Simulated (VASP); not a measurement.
# HPbNO4 in VASP: a series of runs

Aim: see how the results for HPbNO4 move with the level of theory and the settings. Levels: PBEsol, PBE, revPBE, LDA. Tasks: single point.

Program: VASP 6.6.1. These are calculated values, not measurements. Logs are shortened: lines on timing, memory, paths and dates and some standing lists are left out, and cuts for length are marked.

**1. The cell of the first run**

The structure is monoclinic, space group P2_1/m (No. 11). The conventional cell has a = 6.733 Å, b = 4.135 Å, c = 7.829 Å, α = 90.00°, β = 115.22°, γ = 90.00°. H (site symmetry m) has 1 O at 1.00 Å within 1.3 Å. Pb (site symmetry m) has 8 O at 2.43 to 3.04 Å and 3 H at 2.91 to 2.94 Å and 1 N at 3.23 Å within 3.3 Å. N (site symmetry m) has 3 O at 1.24 to 1.27 Å within 1.7 Å. O (site symmetry m) has 1 H at 1.00 Å within 1.3 Å. O (site symmetry m) has 1 N at 1.24 Å within 1.7 Å. O (site symmetry m) has 1 N at 1.26 Å within 1.7 Å. Within 1.7 Å of O (site symmetry m) lie 1 N at 1.27 Å.

**2. Single point, PBEsol**

INCAR

```
  PREC = Accurate
  ENCUT = 1340
  EDIFF = 1E-6
  ISMEAR = -1
  SIGMA = 0.05
  LREAL = False
  LASPH = True
  NELM = 120
  ALGO = Normal
  ISIF = 2
  LWAVE = False
  LCHARG = False
  GGA = PS
  NBANDS = 57
  GGA_COMPAT = False
```

KPOINTS

```
Automatic mesh
0
Gamma
  3 5 3
```

POSCAR

```
HPbNO4
1.0
    6.7333791128      0.0000000000     -0.0321558878
    0.0000000000      4.1345396217      0.0000000000
   -3.3631214934      0.0000000000      7.0988038202
H Pb N O
2 2 2 8
Direct
    0.2250452916      0.7500000000      0.5177287269
    0.7749547084      0.2500000000      0.4822712731
    0.2967178810      0.2500000000      0.2846788414
    0.7032821190      0.7500000000      0.7153211586
    0.2274242210      0.7500000000      0.8403671114
    0.7725757790      0.2500000000      0.1596328886
    0.3290988510      0.7500000000      0.4583928581
    0.4246741249      0.7500000000      0.8748792678
    0.1676625546      0.7500000000      0.9719396519
    0.0798403703      0.7500000000      0.6702444585
    0.6709011490      0.2500000000      0.5416071419
    0.5753258751      0.2500000000      0.1251207322
    0.8323374454      0.2500000000      0.0280603481
    0.9201596297      0.2500000000      0.3297555415
```

Potentials or basis: VASP PAW PBE potentials, release 64 (H_h, Pb_d, N_h, O_h).

On the command line:

```
> cat potpaw_PBE.64/H_h/POTCAR potpaw_PBE.64/Pb_d/POTCAR potpaw_PBE.64/N_h/POTCAR potpaw_PBE.64/O_h/POTCAR > POTCAR
> mpirun -np 1 vasp_std > vasp.out
```

OUTCAR:

```text
PREC = Accurate
   ENCUT = 1340
   EDIFF = 1E-6
   ISMEAR = -1
   LREAL = False
   LASPH = True
   NELM = 120
   ISIF = 2
   GGA = PS

 ion  position               nearest neighbor table
   1  0.225  0.750  0.518-   7 1.00
   2  0.775  0.250  0.482-  11 1.00
   3  0.297  0.250  0.285-   7 2.43   7 2.43  11 2.45  12 2.67  14 2.71   4 3.90   4 3.90
   4  0.703  0.750  0.715-  11 2.43  11 2.43   7 2.45   8 2.67  10 2.71   3 3.90   3 3.90
   5  0.227  0.750  0.840-   8 1.24   9 1.26  10 1.27
   6  0.773  0.250  0.160-  12 1.24  13 1.26  14 1.27
   7  0.329  0.750  0.458-   1 1.00   3 2.43   3 2.43   4 2.45
   8  0.425  0.750  0.875-   5 1.24   4 2.67
   9  0.168  0.750  0.972-   5 1.26
  10  0.080  0.750  0.670-   5 1.27   4 2.71
  11  0.671  0.250  0.542-   2 1.00   4 2.43   4 2.43   3 2.45
  12  0.575  0.250  0.125-   6 1.24   3 2.67
  13  0.832  0.250  0.028-   6 1.26
  14  0.920  0.250  0.330-   6 1.27   3 2.71

  LATTYP: Found a simple monoclinic cell.
 ALAT       =     6.7334558941
 B/A-ratio  =     0.6140293613
 C/A-ratio  =     1.1627291940
 COS(beta)  =    -0.4261582542

  Lattice vectors:

 A1 = (   6.7333791128,   0.0000000000,  -0.0321558878)
 A2 = (   0.0000000000,  -4.1345396217,   0.0000000000)
 A3 = (  -3.3702576194,   0.0000000000,  -7.0666479324)

Analysis of symmetry for initial positions (statically):
=====================================================================
 Subroutine PRICEL returns:
 Original cell was already a primitive cell.

 Routine SETGRP: Setting up the symmetry group for a
 simple monoclinic supercell.

 Subroutine GETGRP returns: Found  4 space group operations
 (whereof  2 operations were pure point group operations)
 out of a pool of  4 trial point group operations.

The static configuration has the point symmetry S_2 .
 The point group associated with its full space group is C_2h.

Analysis of symmetry for dynamics (positions and initial velocities):
=====================================================================
 Subroutine PRICEL returns:
 Original cell was already a primitive cell.

 Routine SETGRP: Setting up the symmetry group for a
 simple monoclinic supercell.

 Subroutine GETGRP returns: Found  4 space group operations
 (whereof  2 operations were pure point group operations)
 out of a pool of  4 trial point group operations.

The dynamic configuration has the point symmetry S_2 .
 The point group associated with its full space group is C_2h.

 Subroutine INISYM returns: Found  4 space group operations
 (whereof  2 operations are pure point group operations),
 and found     1 'primitive' translations

----------------------------------------------------------------------------------------

                                     Primitive cell

  volume of cell :     197.1795

  direct lattice vectors                    reciprocal lattice vectors
     6.733379113  0.000000000 -0.032155888     0.148850613  0.000000000  0.070519303
     0.000000000  4.134539622  0.000000000     0.000000000  0.241864897  0.000000000
    -3.363121493  0.000000000  7.098803820     0.000674258  0.000000000  0.141188239

  length of vectors
     6.733455894  4.134539622  7.855164025     0.164710283  0.241864897  0.141189849

  position of ions in fractional coordinates (direct lattice)
     0.225045292  0.750000000  0.517728727
     0.774954708  0.250000000  0.482271273
     0.296717881  0.250000000  0.284678841
     0.703282119  0.750000000  0.715321159
     0.227424221  0.750000000  0.840367111
     0.772575779  0.250000000  0.159632889
     0.329098851  0.750000000  0.458392858
     0.424674125  0.750000000  0.874879268
     0.167662555  0.750000000  0.971939652
     0.079840370  0.750000000  0.670244459
     0.670901149  0.250000000  0.541607142
     0.575325875  0.250000000  0.125120732
     0.832337445  0.250000000  0.028060348
     0.920159630  0.250000000  0.329755541

[... 26 lines left out ...]

  Cartesian coordinates                     Fractional coordinates (reciprocal lattice)
     0.049616871  0.000000000  0.023506434     0.333333333  0.000000000  0.000000000
     0.000000000  0.048372979  0.000000000     0.000000000  0.200000000  0.000000000
     0.000224753  0.000000000  0.047062746    -0.000000000  0.000000000  0.333333333

  Length of vectors
     0.054903428  0.048372979  0.047063283

  Shift w.r.t. Gamma in fractional coordinates (k-lattice)
     0.000000000  0.000000000  0.000000000

 Subroutine IBZKPT returns following result:
 ===========================================

 Found     15 irreducible k-points:

 Following reciprocal coordinates:
            Coordinates               Weight
  0.000000  0.000000  0.000000      1.000000
  0.333333  0.000000 -0.000000      2.000000
  0.000000  0.200000  0.000000      2.000000
  0.333333  0.200000 -0.000000      4.000000
  0.000000  0.400000  0.000000      2.000000
  0.333333  0.400000 -0.000000      4.000000
  0.000000  0.000000  0.333333      2.000000
  0.333333  0.000000  0.333333      2.000000
 -0.333333  0.000000  0.333333      2.000000
  0.000000  0.200000  0.333333      4.000000
  0.333333  0.200000  0.333333      4.000000
 -0.333333  0.200000  0.333333      4.000000
  0.000000  0.400000  0.333333      4.000000
  0.333333  0.400000  0.333333      4.000000
 -0.333333  0.400000  0.333333      4.000000
   k-points           NKPTS =     15   k-points in BZ     NKDIM =     15   number of bands    NBANDS=     57
   number of dos      NEDOS =    301   number of ions     NIONS =     14
   total plane-waves  NPLWV = 384000
   dimension x,y,z NGX =    80 NGY =   50 NGZ =   96
   dimension x,y,z NGXF=   160 NGYF=  100 NGZF=  192
   ions per type =               2   2   2   8
   NGX,Y,Z   is equivalent  to a cutoff of  19.75, 20.10, 20.32 a.u.
   NGXF,Y,Z  is equivalent  to a cutoff of  39.50, 40.21, 40.63 a.u.
 SYSTEM =  unknown system
   PREC   = accura    normal or accurate (medium, high low for compatibility)
   ISTART =      0    job   : 0-new  1-cont  2-samecut
   ICHARG =      2    charge: 1-file 2-atom 10-const
   ISPIN  =      1    spin polarized calculation?
   LNONCOLLINEAR =      F non collinear calculations
   LSORBIT =      F    spin-orbit coupling
   LASPH  =      T    aspherical Exc in radial PAW
   ENCUT  = 1340.0 eV  98.49 Ry    9.92 a.u.  20.10 12.34 23.45*2*pi/ulx,y,z
   NELM   =    120;   NELMIN=  2; NELMDL= -5     # of ELM steps
   EDIFF  = 0.1E-05   stopping-criterion for ELM
   LREAL  =      F    real-space projection
   EDIFFG = 0.1E-04   stopping-criterion for IOM
   NSW    =      0    number of steps for IOM
   IBRION =     -1    ionic relax: 0-MD 1-quasi-New 2-CG
   NFREE  =      0    steps in history (QN), initial steepest desc. (CG)
   ISIF   =      2    stress and relaxation
   ISYM   =      2    0-nonsym 1-usesym 2-fastsym
   POTIM  = 0.5000    time-step for ionic-motion
   TEBEG  =    0.0;   TEEND  =   0.0 temperature during run
   PSTRESS=    0.0 pullay stress
   NELECT =      88.0000    total number of electrons
   NUPDOWN=      -1.0000    fix difference up-down
   EMIN   =  10.00;   EMAX   =-10.00  energy-range for DOS
   EFERMI =   0.00;   METHOD = LEGACY
   ISMEAR =    -1;   SIGMA  =   0.05  broadening in eV -4-tet -1-fermi 0-gaus
   EFERMI_NEDOS =   21; number of points for ismear=-14 and -15
   IALGO  =     38    algorithm
   IMIX   =      4    mixing-type and parameters
     AMIX     =   0.40;   BMIX     =  1.00
     AMIX_MAG =   1.60;   BMIX_MAG =  1.00
  volume/ion in A,a.u.               =      14.08        95.05
  Fermi-wavevector in a.u.,A,eV,Ry     =   1.251071  2.364181 21.295535  1.565178
  Thomas-Fermi vector in A             =   2.385035
   LORBIT       =      0    0 simple, 1 ext, 2 COOP (PROOUT), +10 PAW based schemes
   GGA     = PS    functional components
   LHFCALC =     F    Hartree Fock is set to
   AEXX    =    0.0000 exact exchange contribution
   IVDW    =     0    specifies the selected vdW correction
   LEPSILON=     F    determine dielectric tensor
   LRPA    =     F    only Hartree local field effects (RPA)
 non-spin polarized calculation
  energy-cutoff  :     1340.00
  volume of cell :      197.18
 maximum number of plane-waves:     22001
   NGX = 41   NGY = 25   NGZ = 47

 number of electron      88.0000004 magnetization

 Free energy of the ion-electron system (eV)
  ---------------------------------------------------
  ext. energy  EPLUGINS =         0.00000000
  ---------------------------------------------------
  free energy    TOTEN  =       -85.31713708 eV

  energy without entropy =      -85.31713708  energy(sigma->0) =      -85.31713708

 E-fermi :   2.4838     XC(G=0):  -8.9035

 val. band max:        1.3529522790   @ k =  -0.3333   0.0000   0.3333
 cond. band min:       4.3512422703   @ k =   0.0000   0.2000   0.3333
 fundamental gap:      2.9982899913
 Fermi energy:         2.4837609229

 k-point     1 :       0.0000    0.0000    0.0000
  band No.  band energies     occupation
      1     -24.5784      2.00000
      2     -24.5166      2.00000
      3     -19.1995      2.00000
      4     -19.0906      2.00000
      5     -18.8336      2.00000
      6     -18.7595      2.00000
[... 874 lines left out ...]
     55      10.2185      0.00000
     56      10.3250      0.00000
 [bands above 56 left out]

------------------------ aborting loop because EDIFF is reached ----------------------------------------

  FORCE on cell =-STRESS in cart. coord.  units (eV):
  Direction    XX          YY          ZZ          XY          YZ          ZX
  --------------------------------------------------------------------------------------
  -------------------------------------------------------------------------------------
  Total        0.0934905     -0.2798406     -0.0257388      0.0000000      0.0000000     -0.0206925
  in kB        0.7596545     -2.2738383     -0.2091398      0.0000000      0.0000000     -0.1681368
  external PRESSURE =      -0.5744412 kB  Pullay stress =       0.0000000 kB

 VOLUME and BASIS-vectors are now :
 -----------------------------------------------------------------------------
  energy-cutoff  :     1340.00
  volume of cell :      197.18
      direct lattice vectors                 reciprocal lattice vectors
     6.733379113  0.000000000 -0.032155888     0.148850613  0.000000000  0.070519303
     0.000000000  4.134539622  0.000000000     0.000000000  0.241864897  0.000000000
    -3.363121493  0.000000000  7.098803820     0.000674258  0.000000000  0.141188239

 POSITION                                       TOTAL-FORCE (eV/Angst)
 -----------------------------------------------------------------------------------
     -0.22587      3.10090      3.66802        -0.024004      0.000000      0.009432
      3.59613      1.03363      3.39863         0.024004      0.000000     -0.009432
      1.04050      1.03363      2.01134        -0.000906     -0.000000     -0.015179
      2.32975      3.10090      5.05531         0.000906      0.000000      0.015179
     -1.29492      3.10090      5.95829        -0.020224      0.000000     -0.011643
      4.66518      1.03363      1.10836         0.020224      0.000000      0.011643
      0.67432      3.10090      3.24346         0.013530      0.000000     -0.007076
     -0.08283      3.10090      6.19694         0.100040     -0.000000      0.021540
     -2.13982      3.10090      6.89422        -0.052130     -0.000000      0.059601
     -1.71652      3.10090      4.75537        -0.023986     -0.000000     -0.067352
      2.69594      1.03363      3.82319        -0.013530      0.000000      0.007076
      3.45309      1.03363      0.86971        -0.100040      0.000000     -0.021540
      5.51007      1.03363      0.17243         0.052130      0.000000     -0.059601
      5.08678      1.03363      2.31128         0.023986      0.000000      0.067352
 -----------------------------------------------------------------------------------
    total drift:                                0.000000      0.000000     -0.000000

  FREE ENERGIE OF THE ION-ELECTRON SYSTEM (eV)
  ---------------------------------------------------
  free  energy   TOTEN  =       -85.3171370773 eV

  energy  without entropy=      -85.3171370773  energy(sigma->0) =      -85.31713708
```

It took 15 min on 1 thread of Intel Xeon Platinum 8488C (Sapphire Rapids), shared host; peak memory 1.1 GiB.

What came out:

```yaml
Free_energy: -85.3171 eV
Pressure: -0.1 GPa
Largest_force: 0.102 eV/Å
Band_gap_on_the_k_mesh: 3.00 eV (least direct gap 3.17 eV)
```

Forces on the atoms (eV/Å):
```
H   -0.024  0.000  0.009
H    0.024  0.000 -0.009
Pb  -0.001  0.000 -0.015
Pb   0.001  0.000  0.015
N   -0.020  0.000 -0.012
N    0.020  0.000  0.012
O    0.014  0.000 -0.007
O    0.100  0.000  0.022
O   -0.052  0.000  0.060
O   -0.024  0.000 -0.067
O   -0.014  0.000  0.007
O   -0.100  0.000 -0.022
O    0.052  0.000 -0.060
O    0.024  0.000  0.067
```

Levels at points of the mesh, in eV from the valence-band top:
```
           k point  band 41  band 42  band 43  band 44  band 45  band 46  band 47  band 48
(0.00, 0.00, 0.00)    -1.44    -0.52    -0.43    -0.07     3.09     3.83     4.24     4.26
```

Caveat: the PAW data sets were made with another functional, which shifts forces and pressure a little; spin-orbit coupling is left out, which moves the levels of the heavy elements.

(Part 1 of 2 ends here.)
